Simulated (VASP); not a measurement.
# Ni (P6_3/mmc) in VASP: notebook, part 2 of 2

VASP 6.6.1.

### 3 Single point, PBE

The input, INCAR:

```
SYSTEM = Ni
  PREC = Accurate
  ENCUT = 520
  EDIFF = 1E-6
  ISMEAR = -1
  SIGMA = 0.1
  LREAL = .False.
  LASPH = .True.
  NELM = 60
  ALGO = Normal
  ISIF = 2
  LWAVE = .False.
  LCHARG = .False.
  GGA = PE
  NBANDS = 28
```

The input, KPOINTS:

```
Automatic mesh
0
Gamma
  19 19 5
  0 0 0
```

The input, POSCAR:

```
Ni
1.0
    2.4839897188      0.0000000000      0.0000000000
   -1.2419948594      2.1511981993      0.0000000000
    0.0000000000      0.0000000000      8.1388817054
Ni
4
Direct
    1.0000000000      0.0000000000      1.0000000000
    1.0000000000      0.0000000000      0.5000000000
    0.3333333333      0.6666666667      0.2500000000
    0.6666666667      0.3333333333      0.7500000000
```

Potentials or basis: VASP PAW PBE potentials, release 64 (Ni).

On the command line:

```sh
$ cat potpaw_PBE.64/Ni/POTCAR > POTCAR
$ mpirun -np 1 vasp_std > vasp.out
```

OUTCAR:

```text
SYSTEM = Ni
   PREC = Accurate
   ENCUT = 520
   EDIFF = 1E-6
   ISMEAR = -1
   LREAL = .False.
   LASPH = .True.
   NELM = 60
   ISIF = 2
   GGA = PE

 ion  position               nearest neighbor table
   1  0.000  0.000  0.000-   3 2.49   4 2.49   4 2.49   3 2.49   4 2.49   3 2.49
   2  0.000  0.000  0.500-   3 2.49   4 2.49   4 2.49   3 2.49   4 2.49   3 2.49
   3  0.333  0.667  0.250-   1 2.49   2 2.49   1 2.49   2 2.49   1 2.49   2 2.49
   4  0.667  0.333  0.750-   1 2.49   2 2.49   1 2.49   2 2.49   1 2.49   2 2.49

  LATTYP: Found a hexagonal cell.
 ALAT       =     2.4839897188
 C/A-ratio  =     3.2765359872

  Lattice vectors:

 A1 = (   2.4839897188,   0.0000000000,   0.0000000000)
 A2 = (  -1.2419948594,   2.1511981993,   0.0000000000)
 A3 = (   0.0000000000,   0.0000000000,   8.1388817054)

Analysis of symmetry for initial positions (statically):
=====================================================================
 Subroutine PRICEL returns:
 Original cell was already a primitive cell.

 Routine SETGRP: Setting up the symmetry group for a
 hexagonal supercell.

 Subroutine GETGRP returns: Found 24 space group operations
 (whereof 12 operations were pure point group operations)
[... 170 lines left out ...]

 val. band max:        9.2309834502   @ k =   0.3684  -0.0000   0.2000
 cond. band min:       9.2316830168   @ k =   0.2632   0.2632   0.0000
 fundamental gap:      0.0006995666
 Fermi energy:         9.2315987860

 k-point     1 :       0.0000    0.0000    0.0000
  band No.  band energies     occupation
      1       0.3536      2.00000
      2       2.5929      2.00000
      3       2.5929      2.00000
      4       4.7782      2.00000
      5       6.9696      2.00000
      6       6.9979      2.00000
[... 733 lines left out ...]
     27      19.5720      0.00000
     28      19.8002      0.00000

 [... further k-points ...]

------------------------ aborting loop because EDIFF is reached ----------------------------------------

  FORCE on cell =-STRESS in cart. coord.  units (eV):
  Direction    XX          YY          ZZ          XY          YZ          ZX
  --------------------------------------------------------------------------------------
  -------------------------------------------------------------------------------------
  Total        0.0196377      0.0196377      0.0075869      0.0000000      0.0000000      0.0000000
  in kB        0.7234471      0.7234471      0.2794993      0.0000000      0.0000000      0.0000000
  external PRESSURE =       0.5754645 kB  Pullay stress =       0.0000000 kB

 VOLUME and BASIS-vectors are now :
 -----------------------------------------------------------------------------
  energy-cutoff  :      520.00
  volume of cell :       43.49
      direct lattice vectors                 reciprocal lattice vectors
     2.483989719  0.000000000  0.000000000     0.402578156  0.232428607  0.000000000
    -1.241994859  2.151198199  0.000000000     0.000000000  0.464857213  0.000000000
     0.000000000  0.000000000  8.138881705     0.000000000  0.000000000  0.122867003

 POSITION                                       TOTAL-FORCE (eV/Angst)
 -----------------------------------------------------------------------------------
      0.00000      0.00000      0.00000        -0.000000      0.000000      0.000000
      0.00000      0.00000      4.06944        -0.000000      0.000000      0.000000
     -0.00000      1.43413      2.03472        -0.000000      0.000000     -0.000000
      1.24199      0.71707      6.10416         0.000000     -0.000000     -0.000000
 -----------------------------------------------------------------------------------
    total drift:                                0.000000     -0.000000      0.000000

  FREE ENERGIE OF THE ION-ELECTRON SYSTEM (eV)
  ---------------------------------------------------
  free  energy   TOTEN  =       -21.8204172362 eV

  energy  without entropy=      -21.4583595656  energy(sigma->0) =      -21.63938840
```

OSZICAR:

```text
N       E                     dE             d eps       ncg     rms          rms(c)
DAV:   1     0.252376083145E+03    0.25238E+03   -0.18079E+04  6920   0.206E+03
DAV:   2    -0.113960815557E+02   -0.26377E+03   -0.25326E+03  6720   0.352E+02
DAV:   3    -0.257498222052E+02   -0.14354E+02   -0.13782E+02  7196   0.111E+02
DAV:   4    -0.259793422916E+02   -0.22952E+00   -0.22925E+00  7500   0.144E+01
DAV:   5    -0.259869083545E+02   -0.75661E-02   -0.75656E-02  8088   0.207E+00    0.195E+01
DAV:   6    -0.232063267870E+02    0.27806E+01   -0.31693E+01  7240   0.863E+01    0.121E+01
DAV:   7    -0.221579885365E+02    0.10483E+01   -0.75040E+00  7412   0.451E+01    0.952E+00
DAV:   8    -0.228500828745E+02   -0.69209E+00   -0.10286E+01  7768   0.583E+01    0.136E+01
DAV:   9    -0.218243198434E+02    0.10258E+01   -0.20029E+00  8044   0.310E+01    0.132E+00
DAV:  10    -0.218231197770E+02    0.12001E-02   -0.11535E-01  7548   0.367E+00    0.553E-01
DAV:  11    -0.218209089498E+02    0.22108E-02   -0.55206E-03  8388   0.808E-01    0.273E-01
DAV:  12    -0.218207209590E+02    0.18799E-03   -0.38934E-04  6956   0.202E-01    0.228E-01
DAV:  13    -0.218204133130E+02    0.30765E-03   -0.78749E-04  7616   0.452E-01    0.329E-02
DAV:  14    -0.218204183068E+02   -0.49937E-05   -0.58813E-05  7300   0.784E-02    0.159E-02
DAV:  15    -0.218204167879E+02    0.15188E-05   -0.10169E-05  7648   0.457E-02    0.521E-03
DAV:  16    -0.218204172362E+02   -0.44827E-06   -0.11111E-06  3668   0.154E-02
   1 F= -.21820417E+02 E0= -.21639388E+02  d E =-.362058E+00
```

stdout:

```text
POSCAR found type information on POSCAR Ni
 POSCAR found :  1 types and       4 ions
 scaLAPACK will be used
 LDA part: xc-table for (Slater+PW92), standard interpolation
 POSCAR, INCAR and KPOINTS ok, starting setup
 FFT: planning ... GRIDC
 FFT: planning ... GRID_SOFT
 FFT: planning ... GRID
 WAVECAR not read
 entering main loop
```

Wall time 54 s (1 thread of AMD EPYC 9R45 (Zen 5), shared host); peak memory 0.2 GiB.

What came out:

```yaml
Free_energy: -21.8204 eV
Pressure: 0.1 GPa
Band_gap_on_the_k_mesh: zero (bands 20 and 21 overlap by 0.57 eV)
```

Caveat: the run has no spin polarisation.

### 4 Relaxation of cell and atoms, PBE

This run uses another cell than the first one, of 10.94 Å³/atom.

The input, INCAR:

```
PREC = Accurate
ENCUT = 600
EDIFF = 1E-6
ISMEAR = -1
SIGMA = 0.1
LREAL = F
LASPH = T
NELM = 60
ALGO = Normal
ISIF = 3
LWAVE = F
LCHARG = F
GGA = PE
IBRION = 2
NSW = 80
EDIFFG = -0.01
```

The input, KPOINTS:

```
regular mesh
0
Gamma
  14 14 4
```

The input, POSCAR:

```
Ni
1.0
    2.4917559660      0.0000000000      0.0000000000
   -1.2458779830      2.1579239666      0.0000000000
    0.0000000000      0.0000000000      8.1380749850
Ni
4
Direct
    0.0000000000      0.0000000000      0.0000000000
    0.0000000000      0.0000000000      0.5000000000
    0.3333333333      0.6666666667      0.2500000000
    0.6666666667      0.3333333333      0.7500000000
```

On the command line:

```sh
$ cat potpaw_PBE.64/Ni/POTCAR > POTCAR
$ mpirun -np 1 vasp_std > vasp.out
```

It took 2.7 min on 1 thread of AMD EPYC 9R45 (Zen 5), shared host; peak memory 0.19 GiB.

It converged, with:

```
Free energy                           : -21.8210 eV
Relaxed volume                        : 10.87 Å³/atom
Relaxed cell                          : a = 2.484 Å, b = 2.484 Å, c = 8.135 Å, α = 90.00°, β = 90.00°, γ = 120.00°
Space group after relaxing (to 0.1 Å) : P6_3/mmc (No. 194)
Energy gained by relaxing             : 0.3 meV/atom
Ionic steps                           : 7
Pressure after relaxing               : 0.0 GPa
```

Stress tensor (GPa, compression positive):
```
-0.02  0.00  0.00
 0.00 -0.02  0.00
 0.00  0.00  0.12
```

Step by step:
| step | energy change (eV) | largest force (eV/Å) | pressure (GPa) | volume (Å³) |
| --- | --- | --- | --- | --- |
| 1 | 0.0000 | 0.0000 | -1.23 | 43.76 |
| 2 | -0.0005 | 0.0000 | 1.08 | 43.23 |
| 3 | -0.0013 | 0.0000 | 0.08 | 43.46 |
| 4 | -0.0013 | 0.0000 | 0.10 | 43.46 |
| 5 | -0.0010 | 0.0000 | -0.62 | 43.61 |
| 6 | -0.0013 | 0.0000 | 0.03 | 43.47 |
| 7 | -0.0014 | 0.0000 | 0.02 | 43.48 |

Final structure:
```
Ni
1.0
     2.48436    0.00000    0.00000
    -1.24218    2.15152    0.00000
     0.00000    0.00000    8.13481
Ni
4
Cartesian
  -1.2422 2.1515 0.0000
  -1.2422 2.1515 4.0674
  0.0000 1.4343 2.0337
  1.2422 0.7172 6.1011
```

Levels at points of the mesh, in eV from the Fermi level:
| k point | band 16 | band 17 | band 18 | band 19 | band 20 | band 21 | band 22 | band 23 | band 24 |
| --- | --- | --- | --- | --- | --- | --- | --- | --- | --- |
| (0.00, 0.00, 0.00) | -0.98 | -0.98 | -0.68 | -0.68 | -0.45 | -0.45 | -0.19 | -0.09 | -0.09 |
| (0.50, 0.00, 0.00) | -0.01 | 0.01 | 0.08 | 0.08 | 0.10 | 0.42 | 1.47 | 2.62 | 3.16 |
| (0.00, 0.00, 0.50) | -1.62 | -0.83 | -0.83 | -0.83 | -0.83 | -0.25 | -0.25 | -0.25 | -0.25 |
| (0.50, 0.00, 0.50) | -0.34 | -0.02 | -0.02 | 0.07 | 0.07 | 1.49 | 1.49 | 2.88 | 2.88 |

Caveat: the highest band is partly filled, so the run has too few bands; the run has no spin polarisation.

### 5 The runs side by side

| task | cell | k mesh | cutoff (eV) | gap on the mesh (eV) | pressure (GPa) |
| --- | --- | --- | --- | --- | --- |
| single point | a = 2.484, b = 2.484, c = 8.139 Å, angles 90.0, 90.0, 120.0°, 4 atoms | 14 × 14 × 4 | 520 | none | 0.0 |
| single point | a = 2.484, b = 2.484, c = 8.139 Å, angles 90.0, 90.0, 120.0°, 4 atoms | 19 × 19 × 5 | 520 | none | 0.1 |
| relaxation of cell and atoms | relaxed from a = 2.492, b = 2.492, c = 8.138 Å, angles 90.0, 90.0, 120.0°, 4 atoms | 14 × 14 × 4 | 600 | - | 0.0 |

Alike in all rows: level PBE; potentials or basis VASP PAW PBE potentials, release 64 (Ni); no spin polarisation; smearing fermi-dirac 0.1 eV.

Caveats: the run has no spin polarisation; the highest band is partly filled, so the run has too few bands (at least some runs).

Total energies depend on the potentials used, so only differences within one code and one set of settings carry meaning.
